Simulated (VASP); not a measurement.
# TePdO in VASP: settings compared, part 2 of 2

VASP 6.6.1. The steps go on from the part before.

**3. Relaxation of cell and atoms, PBEsol**

This run uses another cell than the first one.

Input file INCAR:

```
  ALGO = Normal
  DIPOL = 0.5 0.5 0.304
  EDIFF = 1E-7
  EDIFFG = -0.005
  ENCUT = 700
  GGA = PS
  GGA_COMPAT = False
  IBRION = 2
  IDIPOL = 3
  ISIF = 3
  ISMEAR = -1
  LASPH = True
  LATTICE_CONSTRAINTS = .TRUE. .TRUE. .FALSE.
  LCHARG = False
  LDIPOL = True
  LREAL = False
  LWAVE = False
  NELM = 120
  NELMDL = -8
  NELMIN = 4
  NSW = 80
  PREC = Accurate
  SIGMA = 0.02
```

Input file KPOINTS:

```
k-points
0
Gamma
  12 12 1
```

Input file POSCAR:

```
TePdO
1.0
    3.6165077917      0.0000000000      0.0000000000
   -1.8082538959      3.1319876206      0.0000000000
    0.0000000000      0.0000000000     29.6027251312
Pd O Te
1 1 1
Direct
    0.0000000000      0.0000000000      0.3109652531
    0.3333333333      0.6666666667      0.3395680570
    0.6666666667      0.3333333333      0.2615448813
```

Potentials or basis: VASP PAW PBE potentials, release 64 (Pd, O, Te).

Started as:

```
$ cat potpaw_PBE.64/Pd/POTCAR potpaw_PBE.64/O/POTCAR potpaw_PBE.64/Te/POTCAR > POTCAR
$ mpirun -np 1 vasp_std > vasp.out
```

OUTCAR:

```text
EDIFF = 1E-7
   EDIFFG = -0.005
   ENCUT = 700
   GGA = PS
   IBRION = 2
   ISIF = 3
   ISMEAR = -1
   LASPH = True
   LREAL = False
   NELM = 120
   NELMDL = -8
   NELMIN = 4
   NSW = 80
   PREC = Accurate

 ion  position               nearest neighbor table
   1  0.000  0.000  0.311-   2 2.25   2 2.25   2 2.25   3 2.55   3 2.55   3 2.55
   2  0.333  0.667  0.340-   1 2.25   1 2.25   1 2.25
   3  0.667  0.333  0.262-   1 2.55   1 2.55   1 2.55

  LATTYP: Found a hexagonal cell.
 ALAT       =     3.6165077917
 C/A-ratio  =     8.1854448646

  Lattice vectors:

 A1 = (   3.6165077917,   0.0000000000,   0.0000000000)
 A2 = (  -1.8082538959,   3.1319876206,   0.0000000000)
[... 384 lines left out ...]
      4      -8.8930      2.00000
      5      -8.8035      2.00000
      6      -6.7294      2.00000
      7      -6.7294      2.00000
      8      -6.2244      2.00000
      9      -4.1075      2.00000
     10      -3.8175      1.85441
     11      -3.8175      1.85441
     12      -0.7398      0.00000
     13      -0.7398      0.00000
     14      -0.0993      0.00000
[... 313 lines left out ...]
      4      -8.8037      2.00000
      5      -8.0511      2.00000
      6      -7.4527      2.00000
      7      -7.0730      2.00000
      8      -6.8445      2.00000
      9      -5.5560      2.00000
     10      -5.2209      2.00000
     11      -4.6204      2.00000
     12      -4.0327      2.00000
     13      -1.5168      0.00000
     14       1.9596      0.00000
     15       2.8792      0.00000

------------------------ aborting loop because EDIFF is reached ----------------------------------------

 vacuum level on the upper side and lower side of the slab       (xc-potential included)         1.393        -1.535

  FORCE on cell =-STRESS in cart. coord.  units (eV):
  Direction    XX          YY          ZZ          XY          YZ          ZX
  --------------------------------------------------------------------------------------
  -------------------------------------------------------------------------------------
  Total       -0.0049596     -0.0049596     -0.0167350      0.0000000     -0.0000000      0.0000000
  in kB       -0.0254817     -0.0254817     -0.0859822      0.0000000     -0.0000000      0.0000000
  external PRESSURE =      -0.0456486 kB  Pullay stress =       0.0000000 kB
[... 18 lines left out ...]
  FREE ENERGIE OF THE ION-ELECTRON SYSTEM (eV)
  ---------------------------------------------------
  free  energy   TOTEN  =       -14.6581101107 eV

  energy  without entropy=      -14.6520164686  energy(sigma->0) =      -14.65506329

 reached required accuracy - stopping structural energy minimisation

 vacuum level on the upper side and lower side of the slab         3.553         0.576
```

Run time: 40 min. Hardware: 1 thread of Intel Xeon Platinum 8559C (Emerald Rapids), shared host; peak memory 0.79 GiB.

Results:

| Quantity | Value |
| --- | --- |
| Free energy | -14.6581 eV |
| Relaxed cell | a = 3.488 Å, b = 3.488 Å, c = 29.603 Å, α = 90.00°, β = 90.00°, γ = 120.00° |
| Space group after relaxing (to 0.1 Å) | P3m1 (No. 156) |
| Energy gained by relaxing | 14.3 meV/atom |
| Ionic steps | 23 |
| Band gap on the k mesh | zero (bands 11 and 12 overlap by 0.28 eV) |

Forces in eV/Å, atoms in the order of the input:
```
Pd   0.000  0.000 -0.001
O    0.000  0.000  0.002
Te   0.000  0.000 -0.001
```

The path:
| step | energy change (eV) | largest force (eV/Å) | pressure (GPa) | volume (Å³) |
| --- | --- | --- | --- | --- |
| 1 | 0.0000 | 0.5221 | -0.76 | 335.31 |
| 2 | -0.0008 | 0.7988 | 0.84 | 315.65 |
| 3 | -0.0345 | 0.1881 | -0.02 | 325.15 |
| 4 | -0.0345 | 0.1966 | 0.00 | 324.95 |
| 5 | -0.0363 | 0.0891 | 0.01 | 324.07 |
| 6 | -0.0368 | 0.0640 | 0.01 | 323.35 |
| 7 | -0.0369 | 0.0622 | 0.02 | 323.08 |
| 8 | -0.0373 | 0.0497 | -0.01 | 322.84 |
| 9 | -0.0379 | 0.0291 | -0.09 | 322.13 |
| 10 | -0.0373 | 0.1348 | -0.25 | 320.70 |
| 11 | -0.0380 | 0.0501 | -0.13 | 321.74 |
| 12 | -0.0381 | 0.0497 | -0.13 | 321.65 |
| 13 | -0.0382 | 0.0487 | -0.13 | 321.38 |
| 14 | -0.0386 | 0.0468 | -0.13 | 320.83 |
| 15 | -0.0393 | 0.0441 | -0.13 | 319.73 |
| 16 | -0.0406 | 0.0495 | -0.13 | 317.54 |
| 17 | -0.0420 | 0.0828 | -0.13 | 313.19 |
| 18 | -0.0426 | 0.0359 | -0.06 | 312.46 |
| 19 | -0.0427 | 0.0408 | 0.02 | 311.64 |
| 20 | -0.0428 | 0.0296 | 0.00 | 311.92 |
| 21 | -0.0428 | 0.0287 | -0.01 | 311.95 |
| 22 | -0.0428 | 0.0193 | -0.01 | 311.91 |
| 23 | -0.0428 | 0.0025 | 0.00 | 311.84 |

Final structure:
```xyz
3
Lattice="3.4876 0.0000 0.0000 -1.7438 3.0204 0.0000 0.0000 0.0000 29.6027" Properties=species:S:1:pos:R:3 pbc="T T T"
Pd    3.4876    0.0000    9.2349
O     0.0000    2.0136   10.0881
Te    1.7438    1.0068    7.6770
```

Caveat: the relaxation moved the vacuum too, so the length across it says nothing of the material; the PAW data sets were made with another functional, which shifts forces and pressure a little; spin-orbit coupling is left out, which moves the levels of the heavy elements.

**4. Relaxation of cell and atoms, LDA**

This run uses another cell than the first one.

Input file INCAR:

```
SYSTEM = TePdO
PREC = Accurate
ENCUT = 700
EDIFF = 1E-7
ISMEAR = -1
SIGMA = 0.02
LREAL = .False.
LASPH = .True.
NELM = 120
ALGO = Normal
ISIF = 3
LWAVE = .False.
LCHARG = .False.
LDIPOL = .True.
IDIPOL = 3
DIPOL = 0.5 0.5 0.304
IBRION = 2
NSW = 80
EDIFFG = -0.005
GGA_COMPAT = .False.
NELMIN = 4
NELMDL = -8
LATTICE_CONSTRAINTS = .TRUE. .TRUE. .FALSE.
```

Input file KPOINTS:

```
regular mesh
0
Gamma
  12 12 1
  0 0 0
```

POSCAR is that of step 3.

Potentials or basis: VASP PAW LDA potentials, release 64 (Pd, O, Te).

Started as:

```
$ cat potpaw_LDA.64/Pd/POTCAR potpaw_LDA.64/O/POTCAR potpaw_LDA.64/Te/POTCAR > POTCAR
$ mpirun -np 1 vasp_std > vasp.out
```

Run time: 34 min. Hardware: 1 thread of Intel Xeon Platinum 8559C (Emerald Rapids), shared host; peak memory 0.65 GiB.

It converged, with:

| Quantity | Value |
| --- | --- |
| Free energy | -15.8215 eV |
| Relaxed cell | a = 3.461 Å, b = 3.461 Å, c = 29.603 Å, α = 90.00°, β = 90.00°, γ = 120.00° |
| Space group after relaxing (to 0.1 Å) | P3m1 (No. 156) |
| Energy gained by relaxing | 34.6 meV/atom |
| Ionic steps | 25 |
| Largest force after relaxing | 0.004 eV/Å |
| Band gap on the k mesh | zero (bands 11 and 12 overlap by 0.33 eV) |

Forces on the atoms (eV/Å):
```
Pd   0.000  0.000 -0.004
O    0.000  0.000  0.000
Te   0.000  0.000  0.004
```

Step by step:
```csv
step,energy change (eV),largest force (eV/Å),pressure (GPa),volume (Å³)
1,0.0000,0.8408,-1.23,335.31
2,0.0102,1.4324,1.59,304.12
3,-0.0891,0.3513,-0.03,319.46
4,-0.0891,0.3649,0.00,319.14
5,-0.0953,0.1794,0.01,317.83
6,-0.0977,0.1019,0.02,316.58
7,-0.0977,0.0920,0.02,316.29
8,-0.0978,0.0942,0.02,316.35
9,-0.0986,0.0754,-0.02,315.94
10,-0.0998,0.1119,-0.13,314.73
11,-0.1001,0.1106,-0.12,314.45
12,-0.1008,0.1082,-0.10,313.64
13,-0.1019,0.1039,-0.07,312.02
14,-0.1031,0.0939,0.00,308.79
15,-0.1032,0.0872,0.04,307.28
16,-0.1035,0.0614,0.03,307.09
17,-0.1037,0.0089,0.00,306.72
18,-0.1037,0.0099,-0.01,306.83
19,-0.1037,0.0099,0.00,306.85
20,-0.1037,0.0102,-0.01,306.88
21,-0.1037,0.0103,-0.01,306.89
22,-0.1037,0.0104,0.00,306.90
23,-0.1037,0.0109,-0.01,306.94
24,-0.1037,0.0115,-0.01,307.01
25,-0.1037,0.0036,-0.01,307.07
```

Final structure:
```yaml
crystal:
  lattice:
    - [3.46088, 0.00000, 0.00000]
    - [-1.73044, 2.99721, 0.00000]
    - [0.00000, 0.00000, 29.60273]
  atoms:
    - { symbol: Pd, position: [0.00000, 0.00000, 0.31210] }
    - { symbol: O, position: [0.33333, 0.66667, 0.34022] }
    - { symbol: Te, position: [0.66667, 0.33333, 0.25976] }
```

Levels at points of the mesh, in eV from the Fermi level:
| k point | band 8 | band 9 | band 10 | band 11 | band 12 | band 13 | band 14 | band 15 |
| --- | --- | --- | --- | --- | --- | --- | --- | --- |
| (0.00, 0.00, 0.00) | -2.54 | -0.36 | -0.05 | -0.05 | 3.11 | 3.11 | 3.64 | 4.77 |
| (0.50, 0.00, 0.00) | -2.82 | -2.04 | -1.63 | -0.78 | 1.40 | 2.12 | 4.58 | 5.82 |

Caveat: the relaxation moved the vacuum too, so the length across it says nothing of the material; spin-orbit coupling is left out, which moves the levels of the heavy elements.

**5. Overview**

```csv
level,potentials or basis,cell,gap on the mesh (eV),relaxed volume (Å³/atom)
PBE,"VASP PAW PBE potentials, release 64 (Pd, O, Te)","relaxed from a = 3.570, b = 3.570, c = 18.000 Å, angles 90.0, 90.0, 120.0°, 3 atoms, atomic positions A",none,68.06
PBEsol,"VASP PAW PBE potentials, release 64 (Pd, O, Te)","relaxed from a = 3.617, b = 3.617, c = 29.603 Å, angles 90.0, 90.0, 120.0°, 3 atoms, atomic positions B",none,103.95
LDA,"VASP PAW LDA potentials, release 64 (Pd, O, Te)","relaxed from a = 3.617, b = 3.617, c = 29.603 Å, angles 90.0, 90.0, 120.0°, 3 atoms, atomic positions B",none,102.36
```

Alike in all rows: task relaxation of cell and atoms; no spin polarisation; k mesh 12 × 12 × 1; cutoff (eV) 700; smearing fermi-dirac 0.02 eV.

Caveats: the relaxation moved the vacuum too, so the length across it says nothing of the material; spin-orbit coupling is left out, which moves the levels of the heavy elements; the PAW data sets were made with another functional, which shifts forces and pressure a little (at least some runs).

Absolute energies hang on the potentials; compare differences alone.
